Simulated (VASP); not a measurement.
# Ni (Fm-3m) in VASP: single point with PBEsol

Aim: the single point of Ni with PBEsol.

Program: VASP 6.6.1. These are calculated values, not measurements. Logs are shortened: lines on timing, memory, paths and dates and some standing lists are left out, and cuts for length are marked.

## (1) The cell of the first run

The structure is cubic, space group Fm-3m (No. 225). Conventional cell: a = 3.524 Å, b = 3.524 Å, c = 3.524 Å, α = 90.00°, β = 90.00°, γ = 90.00°. Within 3.3 Å of Ni (site symmetry m-3m) lie 12 Ni at 2.49 Å.

## (2) Single point, PBEsol, collinear spin, ferromagnetic start

File INCAR:

```
PREC = Accurate
ENCUT = 600
EDIFF = 1E-6
ISMEAR = 0
SIGMA = 0.05
LREAL = False
LASPH = True
NELM = 200
ALGO = Normal
ISIF = 2
LWAVE = False
LCHARG = False
ISPIN = 2
MAGMOM = 0.64
LORBIT = 11
LMAXMIX = 4
GGA = PS
NBANDS = 15
GGA_COMPAT = False
```

File KPOINTS:

```
regular mesh
0
Gamma
  16 16 16
```

File POSCAR:

```
Ni
1.0
    0.0000000000      1.7619350000      1.7619350000
    1.7619350000      0.0000000000      1.7619350000
    1.7619350000      1.7619350000      0.0000000000
Ni
1
Direct
    0.0000000000      0.0000000000      0.0000000000
```

Potentials or basis: VASP PAW PBE potentials, release 64 (Ni).

Started as:

```bash
> cat potpaw_PBE.64/Ni/POTCAR > POTCAR
> mpirun -np 1 vasp_std > vasp.out
```

OUTCAR:

```text
PREC = Accurate
   ENCUT = 600
   EDIFF = 1E-6
   ISMEAR = 0
   LREAL = False
   LASPH = True
   NELM = 200
   ISIF = 2
   ISPIN = 2
   LORBIT = 11
   GGA = PS

 ion  position               nearest neighbor table
   1  0.000  0.000  0.000-

  LATTYP: Found a face centered cubic cell.
 ALAT       =     3.5238700000

  Lattice vectors:

 A1 = (   0.0000000000,   1.7619350000,   1.7619350000)
 A2 = (   1.7619350000,   0.0000000000,   1.7619350000)
 A3 = (   1.7619350000,   1.7619350000,   0.0000000000)

Analysis of symmetry for initial positions (statically):
=====================================================================
 Subroutine PRICEL returns:
 Original cell was already a primitive cell.

 Routine SETGRP: Setting up the symmetry group for a
 face centered cubic supercell.

 Subroutine GETGRP returns: Found 48 space group operations
 (whereof 48 operations were pure point group operations)
 out of a pool of 48 trial point group operations.

The static configuration has the point symmetry O_h .

Analysis of symmetry for dynamics (positions and initial velocities):
=====================================================================
 Subroutine PRICEL returns:
 Original cell was already a primitive cell.

 Routine SETGRP: Setting up the symmetry group for a
 face centered cubic supercell.

 Subroutine GETGRP returns: Found 48 space group operations
 (whereof 48 operations were pure point group operations)
 out of a pool of 48 trial point group operations.

The dynamic configuration has the point symmetry O_h .

Analysis of structural, dynamic, and magnetic symmetry:
=====================================================================
 Subroutine PRICEL returns:
 Original cell was already a primitive cell.

 Routine SETGRP: Setting up the symmetry group for a
 face centered cubic supercell.

 Subroutine GETGRP returns: Found 48 space group operations
 (whereof 48 operations were pure point group operations)
 out of a pool of 48 trial point group operations.

The overall configuration has the point symmetry O_h .

 Subroutine INISYM returns: Found 48 space group operations
 (whereof 48 operations are pure point group operations),
 and found     1 'primitive' translations

----------------------------------------------------------------------------------------

                                     Primitive cell

  volume of cell :      10.9396

  direct lattice vectors                    reciprocal lattice vectors
     0.000000000  1.761935000  1.761935000    -0.283778914  0.283778914  0.283778914
     1.761935000  0.000000000  1.761935000     0.283778914 -0.283778914  0.283778914
     1.761935000  1.761935000  0.000000000     0.283778914  0.283778914 -0.283778914

  length of vectors
     2.491752373  2.491752373  2.491752373     0.491519496  0.491519496  0.491519496

  position of ions in fractional coordinates (direct lattice)
     0.000000000  0.000000000  0.000000000

  ion indices of the primitive-cell ions
   primitive index   ion index
                 1           1

----------------------------------------------------------------------------------------

 KPOINTS: regular mesh

Automatic generation of k-mesh.
 Grid dimensions read from file:
 generate k-points for:   16   16   16

 Generating k-lattice:

  Cartesian coordinates                     Fractional coordinates (reciprocal lattice)
    -0.017736182  0.017736182  0.017736182     0.062500000  0.000000000  0.000000000
     0.017736182 -0.017736182  0.017736182     0.000000000  0.062500000  0.000000000
     0.017736182  0.017736182 -0.017736182     0.000000000  0.000000000  0.062500000

  Length of vectors
     0.030719969  0.030719969  0.030719969

  Shift w.r.t. Gamma in fractional coordinates (k-lattice)
     0.000000000  0.000000000  0.000000000

 Subroutine IBZKPT returns following result:
 ===========================================

 Found    145 irreducible k-points:

 Following reciprocal coordinates:
            Coordinates               Weight
  0.000000  0.000000  0.000000      1.000000
  0.062500  0.000000  0.000000      8.000000
  0.125000  0.000000  0.000000      8.000000
  0.187500  0.000000  0.000000      8.000000
  0.250000  0.000000  0.000000      8.000000
  0.312500  0.000000  0.000000      8.000000
[... 16 lines left out ...]
 -0.125000  0.062500  0.000000     24.000000
 -0.062500  0.062500  0.000000     12.000000
 [... further k-points ...]
   k-points           NKPTS =    145   k-points in BZ     NKDIM =    145   number of bands    NBANDS=     15
   number of dos      NEDOS =    301   number of ions     NIONS =      1
   total plane-waves  NPLWV =   8000
   dimension x,y,z NGX =    20 NGY =   20 NGZ =   20
   dimension x,y,z NGXF=    40 NGYF=   40 NGZF=   40
   ions per type =               1
   NGX,Y,Z   is equivalent  to a cutoff of  13.34, 13.34, 13.34 a.u.
   NGXF,Y,Z  is equivalent  to a cutoff of  26.69, 26.69, 26.69 a.u.
 SYSTEM =  unknown system
   PREC   = accura    normal or accurate (medium, high low for compatibility)
   ISTART =      0    job   : 0-new  1-cont  2-samecut
   ICHARG =      2    charge: 1-file 2-atom 10-const
   ISPIN  =      2    spin polarized calculation?
   LNONCOLLINEAR =      F non collinear calculations
   LSORBIT =      F    spin-orbit coupling
   LASPH  =      T    aspherical Exc in radial PAW
   ENCUT  =  600.0 eV  44.10 Ry    6.64 a.u.   4.98  4.98  4.98*2*pi/ulx,y,z
   NELM   =    200;   NELMIN=  2; NELMDL= -5     # of ELM steps
   EDIFF  = 0.1E-05   stopping-criterion for ELM
   LREAL  =      F    real-space projection
   EDIFFG = 0.1E-04   stopping-criterion for IOM
   NSW    =      0    number of steps for IOM
   IBRION =     -1    ionic relax: 0-MD 1-quasi-New 2-CG
   NFREE  =      0    steps in history (QN), initial steepest desc. (CG)
   ISIF   =      2    stress and relaxation
   ISYM   =      2    0-nonsym 1-usesym 2-fastsym
   POTIM  = 0.5000    time-step for ionic-motion
   TEBEG  =    0.0;   TEEND  =   0.0 temperature during run
   PSTRESS=    0.0 pullay stress
   NELECT =      10.0000    total number of electrons
   NUPDOWN=      -1.0000    fix difference up-down
   EMIN   =  10.00;   EMAX   =-10.00  energy-range for DOS
   EFERMI =   0.00;   METHOD = LEGACY
   ISMEAR =     0;   SIGMA  =   0.05  broadening in eV -4-tet -1-fermi 0-gaus
   EFERMI_NEDOS =   21; number of points for ismear=-14 and -15
   IALGO  =     38    algorithm
   IMIX   =      4    mixing-type and parameters
     AMIX     =   0.40;   BMIX     =  1.00
     AMIX_MAG =   1.60;   BMIX_MAG =  1.00
  volume/ion in A,a.u.               =      10.94        73.82
  Fermi-wavevector in a.u.,A,eV,Ry     =   1.588821  3.002436 34.345893  2.524352
  Thomas-Fermi vector in A             =   2.687765
   LORBIT       =     11    0 simple, 1 ext, 2 COOP (PROOUT), +10 PAW based schemes
   GGA     = PS    functional components
   LHFCALC =     F    Hartree Fock is set to
   AEXX    =    0.0000 exact exchange contribution
   IVDW    =     0    specifies the selected vdW correction
   LEPSILON=     F    determine dielectric tensor
   LRPA    =     F    only Hartree local field effects (RPA)
 spin polarized calculation
 Gauss-broadening in eV      SIGMA  =   0.05
  energy-cutoff  :      600.00
  volume of cell :       10.94
 maximum number of plane-waves:       380
   NGX =  9   NGY =  9   NGZ =  9

 number of electron      10.0000010 magnetization       0.5971053

 Free energy of the ion-electron system (eV)
  ---------------------------------------------------
  ext. energy  EPLUGINS =         0.00000000
  ---------------------------------------------------
  free energy    TOTEN  =        -6.11692433 eV

  energy without entropy =       -6.11473917  energy(sigma->0) =       -6.11583175

 E-fermi :   9.1199     XC(G=0): -13.4020

 val. band max:        9.1176968234   @ k =   0.3750   0.3125   0.0000
 cond. band min:       9.1212908201   @ k =  -0.3125   0.1250   0.0000
 fundamental gap:      0.0035939967
 Fermi energy:         9.1199298299

 spin component 1

 k-point     1 :       0.0000    0.0000    0.0000
  band No.  band energies     occupation
      1       0.0923      1.00000
      2       6.7149      1.00000
      3       6.7149      1.00000
      4       6.7149      1.00000
      5       7.8801      1.00000
      6       7.8801      1.00000
      7      32.7611      0.00000
      8      36.5603      0.00000
      9      36.5603      0.00000
     10      36.5603      0.00000
     11      39.4602      0.00000
     12      39.4602      0.00000
     13      39.4602      0.00000
     14      42.4989      0.00000
     15      48.6947      0.00000

 k-point     2 :       0.0625    0.0000    0.0000
  band No.  band energies     occupation
      1       0.2445      1.00000
      2       6.6756      1.00000
      3       6.7488      1.00000
      4       6.7488      1.00000
      5       7.8657      1.00000
      6       7.8657      1.00000
      7      32.2336      0.00000
      8      34.7862      0.00000
      9      36.1925      0.00000
     10      36.1925      0.00000
     11      40.0034      0.00000
     12      40.0034      0.00000
     13      40.5576      0.00000
     14      43.7415      0.00000
     15      47.2495      0.00000
[... 365 lines left out ...]
      3       6.8988      1.00000
      4       6.9030      1.00000
      5       7.7242      1.00000
      6       7.9310      1.00000
      7      28.8416      0.00000
      8      31.5899      0.00000
      9      35.2936      0.00000
     10      37.2172      0.00000
     11      39.1311      0.00000
     12      40.2308      0.00000
     13      42.8249      0.00000
     14      44.2042      0.00000
     15      46.3620      0.00000

 k-point    24 :      -0.0625    0.0625    0.0000
  band No.  band energies     occupation
      1       0.4955      1.00000
      2       6.6039      1.00000
      3       6.7975      1.00000
      4       6.8158      1.00000
      5       7.7968      1.00000
      6       7.8948      1.00000
      7      31.3777      0.00000
      8      32.9901      0.00000
      9      35.3094      0.00000
     10      37.1362      0.00000
     11      39.6309      0.00000
     12      39.7693      0.00000
     13      42.7243      0.00000
     14      44.8049      0.00000
     15      45.2574      0.00000

 [... further k-points ...]

 spin component 2

 k-point     1 :       0.0000    0.0000    0.0000
  band No.  band energies     occupation
      1       0.0750      1.00000
      2       7.4109      1.00000
      3       7.4109      1.00000
      4       7.4109      1.00000
      5       8.4584      1.00000
      6       8.4584      1.00000
      7      32.6454      0.00000
      8      36.5561      0.00000
      9      36.5561      0.00000
     10      36.5561      0.00000
     11      39.5688      0.00000
     12      39.5688      0.00000
     13      39.5688      0.00000
     14      42.4065      0.00000
     15      48.8704      0.00000

 k-point     2 :       0.0625    0.0000    0.0000
  band No.  band energies     occupation
      1       0.2274      1.00000
      2       7.3669      1.00000
      3       7.4462      1.00000
      4       7.4462      1.00000
      5       8.4431      1.00000
      6       8.4431      1.00000
      7      32.1684      0.00000
      8      34.7811      0.00000
      9      36.2143      0.00000
     10      36.2143      0.00000
     11      40.0812      0.00000
     12      40.0812      0.00000
     13      40.5765      0.00000
     14      43.6988      0.00000
     15      47.4019      0.00000
[... 365 lines left out ...]
      3       7.5910      1.00000
      4       7.6011      1.00000
      5       8.2956      1.00000
      6       8.5214      1.00000
      7      28.9146      0.00000
      8      31.6188      0.00000
      9      35.2621      0.00000
     10      37.2456      0.00000
     11      39.1145      0.00000
     12      40.2836      0.00000
     13      42.9878      0.00000
     14      44.1749      0.00000
     15      46.5497      0.00000

 k-point    24 :      -0.0625    0.0625    0.0000
  band No.  band energies     occupation
      1       0.4789      1.00000
      2       7.2880      1.00000
      3       7.4978      1.00000
      4       7.5124      1.00000
      5       8.3699      1.00000
      6       8.4749      1.00000
      7      31.3697      0.00000
      8      33.0247      0.00000
      9      35.2952      0.00000
     10      37.1333      0.00000
     11      39.7340      0.00000
     12      39.7745      0.00000
     13      42.7285      0.00000
     14      44.9510      0.00000
     15      45.2737      0.00000

 [... further k-points ...]

------------------------ aborting loop because EDIFF is reached ----------------------------------------

  FORCE on cell =-STRESS in cart. coord.  units (eV):
  Direction    XX          YY          ZZ          XY          YZ          ZX
  --------------------------------------------------------------------------------------
  -------------------------------------------------------------------------------------
  Total       -0.7455370     -0.7455370     -0.7455370      0.0000000      0.0000000     -0.0000000
  in kB     -109.1893126   -109.1893126   -109.1893126      0.0000000      0.0000000     -0.0000000
  external PRESSURE =    -109.1893126 kB  Pullay stress =       0.0000000 kB

 VOLUME and BASIS-vectors are now :
 -----------------------------------------------------------------------------
  energy-cutoff  :      600.00
  volume of cell :       10.94
      direct lattice vectors                 reciprocal lattice vectors
     0.000000000  1.761935000  1.761935000    -0.283778914  0.283778914  0.283778914
     1.761935000  0.000000000  1.761935000     0.283778914 -0.283778914  0.283778914
     1.761935000  1.761935000  0.000000000     0.283778914  0.283778914 -0.283778914

 POSITION                                       TOTAL-FORCE (eV/Angst)
 -----------------------------------------------------------------------------------
      0.00000      0.00000      0.00000        -0.000000      0.000000     -0.000000
 -----------------------------------------------------------------------------------
    total drift:                                0.000000      0.000000      0.000000

  FREE ENERGIE OF THE ION-ELECTRON SYSTEM (eV)
  ---------------------------------------------------
  free  energy   TOTEN  =        -6.1169243295 eV

  energy  without entropy=       -6.1147391704  energy(sigma->0) =       -6.11583175

 total charge

# of ion       s       p       d       tot
------------------------------------------
    1        0.497   0.497   8.310   9.303

 magnetization (x)

# of ion       s       p       d       tot
------------------------------------------
    1       -0.007  -0.024   0.638   0.608
```

Wall time 44 s (1 thread of Intel Xeon 8481C, shared host); peak memory 0.17 GiB.

Results:

* Free energy: -6.1169 eV
* Pressure: -10.9 GPa
* Net moment: 0.60 μB per cell
* Site moments: Ni +0.61 μB
* Valence electrons inside the program's atomic spheres: Ni 9.30

Caveat: the cell stands under tension; the PAW data sets were made with another functional, which shifts forces and pressure a little.
